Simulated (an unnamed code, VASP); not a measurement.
# One calculation of Sc2BeTe4, two programs

```
Sc Be Te
1.0
     5.09982    0.00000    0.00000
    -2.54991    4.41657    0.00000
     0.00000    0.00000    8.94529
Sc Be Te
2 1 4
Direct
  0.33333 0.66667 0.50000
  0.33333 0.66667 0.00000
  0.66667 0.33333 0.50000
  0.66667 0.33333 0.18612
  0.66667 0.33333 0.81388
  0.33333 0.66667 0.21429
  0.33333 0.66667 0.78571
```

Alike in both runs: task single point; functional PBE; k mesh 6 × 6 × 2; occupations gaussian, width 0.1 eV; no spin polarisation.

|  | VASP | unnamed code |
| --- | --- | --- |
| version | VASP 6.6.1 | unnamed code |
| potentials or method | VASP PAW PBE potentials, release 64 (Sc_sv, Be, Te) | scalar-relativistic, plane waves, PAW |
| plane-wave cutoff (eV) | 520 | 420 |
| valence electrons in the cell | 48 | 88 |

The unnamed code gave:

```
gap on the k mesh at the Fermi level (eV) : none
rms of the force components (eV/Å)        : 6.605
```

What did VASP give for the same quantities?

gap on the k mesh at the Fermi level (eV): none; rms of the force components (eV/Å): 6.651.

Atom by atom the forces differ by 0.046 eV/Å (rms over components). A gap of «none» marks a metal or a gap that the smearing closes. With one functional, cell and mesh, what is left measures potentials, basis and numerics. VASP's potentials hold 48 valence electrons a cell and the unnamed code's 88, so a difference there can come from the potentials and not from the codes.

Neither program's run includes spin-orbit coupling.

Run times:

|  | VASP | unnamed code |
| --- | --- | --- |
| wall time | not given | 12 s |
| run on | 1 core | 1 thread |
| processor | virtual AMD Turin | AMD EPYC 7B13 (Zen 3) |
| launch command | `mpirun -np 1 vasp_std > vasp.out` | `dft run input.yaml --threads 1 --pin off --max-ram 2560MiB --backend cpu --events-out ev --progress --plain --runs-dir out` |

Each time is that of a single run on a host shared with other jobs, which can slow it. A time includes anything else that the run computed. The unnamed code was a development build.
